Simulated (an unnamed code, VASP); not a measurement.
## One calculation of Hf, two programs

File INCAR:

```
PREC = Accurate
ENCUT = 520
EDIFF = 1E-6
ISMEAR = 1
SIGMA = 0.03
LREAL = F
LASPH = T
NELM = 60
ALGO = Normal
ISIF = 2
LWAVE = F
LCHARG = T
GGA = CA
LELF = T
LVHAR = T
NBANDS = 17
```

File KPOINTS:

```
regular mesh
0
Gamma
  12 12 7
```

File POSCAR:

```
Hf
1.0
    3.1183974891      0.0000000000      0.0000000000
   -1.5591987445      2.7006114446      0.0000000000
    0.0000000000      0.0000000000      4.9475473504
Hf
2
Direct
    0.3333333333      0.6666666667      0.2500000000
    0.6666666667      0.3333333333      0.7500000000
```

Input for the unnamed code:

```yaml
crystal:
  lattice:
    - [3.1183974891, 0.0, 0.0]
    - [-1.5591987445, 2.7006114446, 0.0]
    - [0.0, 0.0, 4.9475473504]
  atoms:
    - { symbol: Hf, position: [0.3333333333, 0.6666666667, 0.25] }
    - { symbol: Hf, position: [0.6666666667, 0.3333333333, 0.75] }
hamiltonian:
  xc: lda
  pseudopotentials:
    kind: paw
    paw:
      Hf: "pseudopotentials/Hf.paw"
basis:
  ecutwfc: 420
  fft_grid_basis: typed
kpoints:
  mp_grid: { grid: [12, 12, 7], shift: [0, 0, 0] }
magnetization:
  spin_polarized: false
scf:
  occupations: { method: cold, width: 0.03 }
  lower_state_search: "off"
output:
  stress: true
```

Alike in both runs: task single point; functional LDA; k mesh 12 × 12 × 7; no spin polarisation.

|  | VASP | unnamed code |
| --- | --- | --- |
| version | VASP 6.6.1 | unnamed code |
| potentials or method | VASP PAW LDA potentials, release 64 (Hf_pv), cutoff 520 eV | plane waves (420 eV) with PAW, scalar-relativistic |
| occupations | methfessel-paxton of order 1, width 0.03 eV | cold, width 0.03 eV |
| valence electrons in the cell | 20 | 52 |

|  | VASP | unnamed code | unnamed code less VASP |
| --- | --- | --- | --- |
| pressure (GPa) | 0.2 | 0.1 | -0.08 |
| traceless stress, the component that is largest in VASP (GPa) | -0.13 | -0.15 | -0.016 |

LDA's correlation is that of Perdew and Zunger in VASP and of Perdew and Wang (1992) in the unnamed code. VASP's potentials hold 20 valence electrons a cell and the unnamed code's 52, so a difference there can come from the potentials and not from the codes.

Neither program's run includes spin-orbit coupling.

Cost of the runs:

- unnamed code: 1.8 s of wall time on 2 threads of an Arm Neoverse V2, started by `dft run input.yaml --threads 2 --pin off --max-ram 5120MiB --backend cpu --events-out ev --progress --plain --runs-dir out`.

Each run was timed once on a host shared with other jobs, which can slow it. A run may also have computed things that aren't shown. The unnamed code was a development build. These times show the scale of the cost.
